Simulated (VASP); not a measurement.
# CdF2 (Fm-3m) in VASP: a series of runs, part 3 of 3

VASP 6.6.1. Earlier steps stand in the parts before.

### 6 Relaxation of cell and atoms, PBE

Input file INCAR:

```
PREC     = Accurate       # precision mode
ENCUT    = 600            # plane-wave cutoff, eV
EDIFF    = 1E-7           # SCF threshold, eV
ISMEAR   = 0              # smearing method
SIGMA    = 0.01           # smearing width, eV
LREAL    = F              # projectors in reciprocal space
LASPH    = T              # aspherical terms in the spheres
NELM     = 120            # most SCF steps
ALGO     = Normal         # electronic algorithm
ISIF     = 3              # what is computed and relaxed
LWAVE    = F              # write WAVECAR
LCHARG   = F              # write CHGCAR
GGA      = PE             # functional
IBRION   = 2              # ionic algorithm
NSW      = 80             # ionic steps
EDIFFG   = -0.001         # ionic threshold
GGA_COMPAT= F            
NELMIN   = 4
```

Input file KPOINTS:

```
regular mesh
0
Gamma
  8 8 8
```

Input file POSCAR:

```
CdF2
1.0
    0.0000000000      2.7406778771      2.7406778771
    2.7406778771      0.0000000000      2.7406778771
    2.7406778771      2.7406778771      0.0000000000
Cd F
1 2
Direct
    0.5000000000      0.5000000000      0.5000000000
    0.2500000000      0.2500000000      0.2500000000
    0.7500000000      0.7500000000      0.7500000000
```

Potentials or basis: VASP PAW PBE potentials, release 64 (Cd, F).

Started as:

```bash
$ cat potpaw_PBE.64/Cd/POTCAR potpaw_PBE.64/F/POTCAR > POTCAR
$ mpirun -np 1 vasp_std > vasp.out
```

OUTCAR:

```text
PREC = Accurate
   ENCUT = 600
   EDIFF = 1E-7
   ISMEAR = 0
   LREAL = F
   LASPH = T
   NELM = 120
   ISIF = 3
   GGA = PE
   IBRION = 2
   NSW = 80
   EDIFFG = -0.001
   NELMIN = 4

 ion  position               nearest neighbor table
   1  0.500  0.500  0.500-   2 2.37   3 2.37   2 2.37   2 2.37   2 2.37   3 2.37   3 2.37   3 2.37

   2  0.250  0.250  0.250-   1 2.37   1 2.37   1 2.37   1 2.37
   3  0.750  0.750  0.750-   1 2.37   1 2.37   1 2.37   1 2.37

  LATTYP: Found a face centered cubic cell.
 ALAT       =     5.4813557542

  Lattice vectors:

 A1 = (   0.0000000000,   2.7406778771,   2.7406778771)
 A2 = (   2.7406778771,   0.0000000000,   2.7406778771)
 A3 = (   2.7406778771,   2.7406778771,   0.0000000000)
[... 251 lines left out ...]

 number of electron      25.9999993 magnetization

 Free energy of the ion-electron system (eV)
  ---------------------------------------------------
  ext. energy  EPLUGINS =         0.00000000
  ---------------------------------------------------
  free energy    TOTEN  =       -10.90867180 eV

  energy without entropy =      -10.90867180  energy(sigma->0) =      -10.90867180

 E-fermi :  -1.6063     XC(G=0): -10.1141

 val. band max:       -1.7131728990   @ k =  -0.2500   0.5000   0.2500
 cond. band min:       1.1608627976   @ k =   0.0000   0.0000   0.0000
 fundamental gap:      2.8740356966
 Fermi energy:        -1.6062732477

 k-point     1 :       0.0000    0.0000    0.0000
  band No.  band energies     occupation
      1     -22.2276      2.00000
      2     -21.2684      2.00000
      3      -7.1847      2.00000
      4      -7.1847      2.00000
      5      -7.1847      2.00000
      6      -6.2040      2.00000
[... 457 lines left out ...]
      4      -6.7101      2.00000
      5      -6.2284      2.00000
      6      -6.2195      2.00000
[... 9 lines left out ...]
     16      10.7972      0.00000
     17      11.8103      0.00000

 [... further k-points ...]
[... 5 lines left out ...]
  --------------------------------------------------------------------------------------
  -------------------------------------------------------------------------------------
  Total        0.0008461      0.0008461      0.0008461      0.0000000     -0.0000000      0.0000000
  in kB        0.0327988      0.0327988      0.0327988      0.0000000     -0.0000000      0.0000000
  external PRESSURE =       0.0327988 kB  Pullay stress =       0.0000000 kB
[... 18 lines left out ...]
  FREE ENERGIE OF THE ION-ELECTRON SYSTEM (eV)
  ---------------------------------------------------
  free  energy   TOTEN  =       -10.9086717971 eV

  energy  without entropy=      -10.9086717971  energy(sigma->0) =      -10.90867180

 reached required accuracy - stopping structural energy minimisation
```

Run time: 33 s. Hardware: 1 thread of Intel Xeon 8481C, shared host; peak memory 0.2 GiB.

What came out:

* Free energy: -10.9087 eV
* Relaxed volume: 13.78 Å³/atom
* Relaxed cell: a = 3.881 Å, b = 3.881 Å, c = 3.881 Å, α = 60.00°, β = 60.00°, γ = 60.00°
* Space group after relaxing (to 0.1 Å): Fm-3m (No. 225)
* Energy gained by relaxing: 0.1 meV/atom
* Ionic steps: 3
* Pressure after relaxing: 0.0 GPa
* Band gap on the k mesh: 2.87 eV (least direct gap 3.44 eV)

The path:
```csv
step,energy change (eV),largest force (eV/Å),pressure (GPa),volume (Å³)
1,0.0000,0.0000,0.36,41.17
2,-0.0002,0.0000,-0.06,41.36
3,-0.0002,0.0000,0.00,41.33
```

Final structure:
```cif
data_structure
_symmetry_space_group_name_H-M 'P 1'
_symmetry_Int_Tables_number 1
_cell_length_a 3.8808
_cell_length_b 3.8808
_cell_length_c 3.8808
_cell_angle_alpha 60.000
_cell_angle_beta 60.000
_cell_angle_gamma 60.000
_cell_volume 41.33
loop_
_atom_site_label
_atom_site_type_symbol
_atom_site_fract_x
_atom_site_fract_y
_atom_site_fract_z
_atom_site_occupancy
Cd1 Cd 0.50000 0.50000 0.50000 1
F1 F 0.25000 0.25000 0.25000 1
F2 F 0.75000 0.75000 0.75000 1
```

Levels at points of the mesh, in eV from the valence-band top:
| k point | band 11 | band 12 | band 13 | band 14 | band 15 | band 16 |
| --- | --- | --- | --- | --- | --- | --- |
| (0.00, 0.00, 0.00) | -0.56 | -0.56 | -0.56 | 2.87 | 12.43 | 12.43 |
| (0.50, 0.00, 0.00) | -1.64 | -0.43 | -0.43 | 6.76 | 8.97 | 14.02 |
| (0.50, 0.50, 0.00) | -0.40 | -0.08 | -0.08 | 7.55 | 9.35 | 11.80 |

### 7 Overview

| task | level | spin | cell | cutoff (eV) | smearing | gap on the mesh (eV) | pressure (GPa) | relaxed volume (Å³/atom) |
| --- | --- | --- | --- | --- | --- | --- | --- | --- |
| single point | r2SCAN | off | as given | 660 | gaussian 0.02 eV | 3.57 | -4.6 | - |
| single point | revPBE | off | as given | 600 | gaussian 0.02 eV | 3.04 | 3.7 | - |
| relaxation of cell and atoms | revPBE | off | relaxed | 600 | gaussian 0.01 eV | 2.90 | 0.0 | 14.29 |
| single point | PBE | collinear | as given | 600 | gaussian 0.02 eV | 2.89 | 0.4 | - |
| relaxation of cell and atoms | PBE | off | relaxed | 600 | gaussian 0.01 eV | 2.87 | 0.0 | 13.78 |

Alike in all rows: potentials or basis VASP PAW PBE potentials, release 64 (Cd, F); k mesh 8 × 8 × 8.

On the cell as given the gap runs from 2.89 eV (PBE) to 3.57 eV (r2SCAN). The pressure there spans -4.6 GPa (r2SCAN) to 3.7 GPa (revPBE); a positive pressure means that this level wants a larger cell, a negative one a smaller.

Caveats: the PAW data sets were made with another functional, which shifts forces and pressure a little (at least some runs); the cell stands under tension (at least some runs); the cell stands under pressure (at least some runs).

Total energies depend on the potentials used, so only differences within one code and one set of settings carry meaning.
